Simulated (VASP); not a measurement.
Set up this calculation in VASP 6.6.1, as the native input.

```
Task                   : single point
Functional             : PBE
Potentials or basis    : VASP PAW PBE potentials, release 64 (Al, O)
Cutoff                 : 520 eV
k mesh                 : 8 × 8 × 8
Occupations            : gaussian, width 0.2 eV
Spin                   : collinear spin, ferromagnetic start
Starting moments       : [0.0, 0.0, 0.67, 0.67, 0.41, 0.41] μB
Dipole correction      : no
Further INCAR settings : ALGO = Normal; EDIFF = 1e-06; NBANDS = 28
```

The structure of AlO2 lies in POSCAR:

```
AlO2
1.0
   -2.4434465994      0.0000000000     -2.4434465994
   -2.4434465994     -2.4434465994      0.0000000000
   -4.8868931988      2.4434465994      2.4434465994
Al O
2 4
Direct
    0.2500000000      0.2500000000      0.2500000000
    0.7500000000      0.7500000000      0.7500000000
    1.0000000000      1.0000000000      0.0000000000
    0.5000000000      0.5000000000      0.5000000000
    0.8750000000      0.8750000000      0.3750000000
    0.3750000000      0.3750000000      0.8750000000
```

These files were run (other wordings do the same):

INCAR

```
SYSTEM = AlO2
PREC = Accurate
ENCUT = 520
EDIFF = 1E-6
ISMEAR = 0
SIGMA = 0.2
LREAL = .FALSE.
LASPH = .TRUE.
NELM = 150
ALGO = Normal
ISIF = 2
LWAVE = .FALSE.
LCHARG = .FALSE.
ISPIN = 2
MAGMOM = 0 0 0.67 0.67 0.41 0.41
LORBIT = 11
GGA = PE
NBANDS = 28
```

KPOINTS

```
Automatic mesh
0
G
  8 8 8
  0 0 0
```

Potentials or basis: VASP PAW PBE potentials, release 64 (Al, O).

Command:

```console
$ cat potpaw_PBE.64/Al/POTCAR potpaw_PBE.64/O/POTCAR > POTCAR
$ mpirun -np 1 vasp_std > vasp.out
```

Results of the run:

```yaml
Pressure: -0.1 GPa
Band_gap_on_the_k_mesh: zero (filled and empty bands overlap)
Net_moment: 1.99 μB per cell
Site_moments: Al -0.02; O +0.55, +0.34 (each value once) μB
Valence_electrons_inside_the_program's_atomic_spheres: Al 0.54; O 4.88, 4.95 (each value once)
```

Wall time 99 s on 1 thread of AMD EPYC 9R45 96-Core Processor (Zen 5) (shared host), peak memory 0.27 GiB.
